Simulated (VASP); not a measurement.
Write the native input for VASP 6.6.1 that does the following.

```
Task                   : single point
Functional             : PBE
Potentials or basis    : VASP PAW PBE potentials, release 64 (Ge_d, Cu)
Cutoff                 : 520 eV
k mesh                 : 7 × 7 × 1
Occupations            : gaussian, width 0.1 eV
Spin                   : no spin polarisation
Dipole correction      : yes
Further INCAR settings : ALGO = Normal; EDIFF = 1e-06; NBANDS = 42
```

The structure of CuGe4 lies in POSCAR:

```
CuGe4
1.0
    4.0740542205      0.0000000000      0.0000000000
    0.0000000000      4.0740542205      0.0000000000
    0.0000000000      0.0000000000     19.8557568590
Ge Cu
4 1
Direct
    0.0000000000      0.5000000000      0.2014529100
    0.0000000000      0.0000000000      0.2739958855
    0.5000000000      0.0000000000      0.3493666156
    0.5000000000      0.5000000000      0.4208228837
    1.0000000000      0.5000000000      0.4781496241
```

The input as run:

INCAR

```
PREC = Accurate
ENCUT = 520
EDIFF = 1E-6
ISMEAR = 0
SIGMA = 0.1
LREAL = F
LASPH = T
NELM = 80
ALGO = Normal
ISIF = 2
LWAVE = F
LCHARG = F
LDIPOL = T
IDIPOL = 3
DIPOL = 0.5 0.5 0.345
GGA = PE
NBANDS = 42
```

KPOINTS

```
Automatic mesh
0
Gamma
  7 7 1
```

Potentials or basis: VASP PAW PBE potentials, release 64 (Ge_d, Cu).

Run with:

```bash
$ cat potpaw_PBE.64/Ge_d/POTCAR potpaw_PBE.64/Cu/POTCAR > POTCAR
$ mpirun -np 1 vasp_std > vasp.out
```

It gave:

* Largest force: 0.137 eV/Å
* Band gap on the k mesh: zero (an odd number of electrons rules out a gap without spin polarisation)

Caveat: an odd number of electrons without spin polarisation forces a metal; a magnetic or distorted state may lie lower.

Wall time 10 min on 1 thread of AMD EPYC 7R43 64-Core Processor (Zen 3), on a shared host, peak memory 0.42 GiB.
